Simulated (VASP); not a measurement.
Input of a VASP 6.6.1 run:

Contents of INCAR:

```
PREC     = Accurate       # precision mode
ENCUT    = 520            # plane-wave cutoff, eV
EDIFF    = 1E-6           # SCF threshold, eV
ISMEAR   = 1              # smearing method
SIGMA    = 0.1            # smearing width, eV
LREAL    = F              # projectors in reciprocal space
LASPH    = T              # aspherical terms in the spheres
NELM     = 120            # most SCF steps
ALGO     = Normal         # electronic algorithm
ISIF     = 2              # what is computed and relaxed
LWAVE    = F              # write WAVECAR
LCHARG   = F              # write CHGCAR
LDIPOL   = T            
IDIPOL   = 3            
DIPOL    = 0.5 0.5 0.640
GGA      = PS             # functional
NBANDS   = 63             # bands
GGA_COMPAT= F            
NELMDL   = -8
```

KPOINTS

```
regular mesh
0
Gamma
  8 8 1
```

POSCAR

```
TiN
1.0
    4.1298993598      0.0000000000      0.0000000000
    0.0000000000      4.1298993598      0.0000000000
    0.0000000000      0.0000000000     23.8692639883
Ti N
6 6
Direct
    0.5000000000      0.5000000000      0.5457574440
    0.0000000000      0.0000000000      0.5623468739
    0.0000000000      0.5000000000      0.6406598632
    0.5000000000      0.0000000000      0.6406598632
    0.5000000000      0.5000000000      0.7238108926
    0.0000000000      0.0000000000      0.7251986364
    0.0000000000      0.5000000000      0.5488157166
    0.5000000000      0.0000000000      0.5488157166
    0.5000000000      0.5000000000      0.6393613288
    0.0000000000      0.0000000000      0.6430457384
    0.0000000000      0.5000000000      0.7327046973
    0.5000000000      0.0000000000      0.7327046973
```

Potentials or basis: VASP PAW PBE potentials, release 64 (Ti_sv, N).

The run is started by

```console
$ cat potpaw_PBE.64/Ti_sv/POTCAR potpaw_PBE.64/N/POTCAR > POTCAR
$ mpirun -np 1 vasp_std > vasp.out
```

Question: What does it give for the band gap on the k mesh?

Answer: Zero (bands 51 and 52 overlap by 2.85 eV).

Question: Estimate the largest force.

Answer: 3.509 eV/Å.

Forces on the atoms (eV/Å):
```
Ti   0.000  0.000  3.509
Ti   0.000  0.000 -2.305
Ti   0.000  0.000 -0.095
Ti   0.000  0.000 -0.095
Ti   0.000  0.000  0.028
Ti   0.000  0.000  0.005
N    0.000  0.000 -0.400
N    0.000  0.000 -0.400
N    0.000  0.000 -0.407
N    0.000  0.000  0.145
N    0.000  0.000  0.008
N    0.000  0.000  0.008
```

Caveat: the PAW data sets were made with another functional, which shifts forces and pressure a little.

Time and hardware: the PBEsol single point behind this (12 atoms in its input) took 30 min (wall time) on one MPI rank of virtual AMD Turin. The host was shared with other jobs, which can slow a run.
